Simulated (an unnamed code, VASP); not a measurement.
Given: the input of a run of the unnamed code on MgSe.

File input.yaml:

```yaml
crystal:
  lattice:
    - [0.0, 2.908320327, 2.908320327]
    - [2.908320327, 0.0, 2.908320327]
    - [2.908320327, 2.908320327, 0.0]
  atoms:
    - { symbol: Se, position: [0.75, 0.75, 0.75] }
    - { symbol: Mg, position: [0.0, 0.0, 0.0] }
hamiltonian:
  xc: pbe0
  pseudopotentials: { kind: paw }
kpoints:
  mp_grid: { grid: [4, 4, 4] }
scf:
  occupations: { method: fermi_dirac, width: 0.05 }
output:
  forces: true
  stress: true
  eigenvalues: true
```

Potentials or basis: unnamed-code PAW.

The run is started by

```sh
$ dft run input.yaml --threads 2 --pin off --max-ram 5632MiB --backend cpu --events-out ev --progress --plain --runs-dir out
```

Translate it to VASP 6.6.1. Potentials there: VASP PAW PBE potentials, release 64 (Se, Mg).

As run (the cutoff follows the program's own potentials):

File POSCAR:

```
MgSe
1.0
    0.0000000000      2.9083203270      2.9083203270
    2.9083203270      0.0000000000      2.9083203270
    2.9083203270      2.9083203270      0.0000000000
Se Mg
1 1
Direct
    0.7500000000      0.7500000000      0.7500000000
    0.0000000000      0.0000000000      0.0000000000
```

The input INCAR.step1:

```
SYSTEM = MgSe
PREC     = Accurate       ! precision mode
ENCUT    = 520            ! plane-wave cutoff, eV
EDIFF    = 1E-5           ! SCF threshold, eV
ISMEAR   = -1             ! smearing method
SIGMA    = 0.05           ! smearing width, eV
LREAL    = .FALSE.        ! projectors in reciprocal space
LASPH    = .TRUE.         ! aspherical terms in the spheres
NELM     = 120            ! most SCF steps
ALGO     = Normal         ! electronic algorithm
ISIF     = 2              ! what is computed and relaxed
LWAVE    = .TRUE.         ! write WAVECAR
LCHARG   = .FALSE.        ! write CHGCAR
NBANDS   = 11             ! bands
GGA      = PE             ! functional
GGA_COMPAT= .FALSE.
```

The input INCAR.step2:

```
SYSTEM = MgSe
PREC     = Accurate       ! precision mode
ENCUT    = 520            ! plane-wave cutoff, eV
EDIFF    = 1E-6           ! SCF threshold, eV
ISMEAR   = -1             ! smearing method
SIGMA    = 0.05           ! smearing width, eV
LREAL    = .FALSE.        ! projectors in reciprocal space
LASPH    = .TRUE.         ! aspherical terms in the spheres
NELM     = 120            ! most SCF steps
ALGO     = Normal         ! electronic algorithm
ISIF     = 2              ! what is computed and relaxed
LWAVE    = .FALSE.        ! write WAVECAR
LCHARG   = .FALSE.        ! write CHGCAR
GGA      = PE             ! functional
LHFCALC  = .TRUE.         ! exact exchange
AEXX     = 0.25           ! exact-exchange fraction
PRECFOCK = Normal       
NBANDS   = 11             ! bands
ISTART   = 1            
GGA_COMPAT= .FALSE.
```

The input KPOINTS:

```
regular mesh
0
G
  4 4 4
  0 0 0
```

Potentials or basis: VASP PAW PBE potentials, release 64 (Se, Mg).

Command:

```bash
$ cat potpaw_PBE.64/Se/POTCAR potpaw_PBE.64/Mg/POTCAR > POTCAR
$ cp INCAR.step1 INCAR
$ mpirun -np 1 vasp_std > vasp.out
$ cp INCAR.step2 INCAR
$ mpirun -np 1 vasp_std > vasp.out
```

Both were run:

|  | VASP | unnamed code | unnamed code less VASP |
| --- | --- | --- | --- |
| gap on the k mesh at the Fermi level (eV) | 4.65 | 4.63 | -0.024 |
| least direct gap on the mesh (eV) | 4.65 | 4.63 | -0.024 |
| pressure (GPa) | 3.7 | 4.0 | +0.29 |

VASP's potentials hold 8 valence electrons a cell and the unnamed code's 26, so a difference there can come from the potentials and not from the codes.

The k mesh is coarse, so the values compare programs but aren't converged.

Time and hardware:

- unnamed code: 14 s of wall time on 2 threads of an Intel Xeon at 2.7 GHz, started by `dft run input.yaml --threads 2 --pin off --max-ram 5632MiB --backend cpu --events-out ev --progress --plain --runs-dir out`.

Each time is that of a single run on a host shared with other jobs, which can slow it. A run may also have computed things that aren't shown. The unnamed code was a development build.
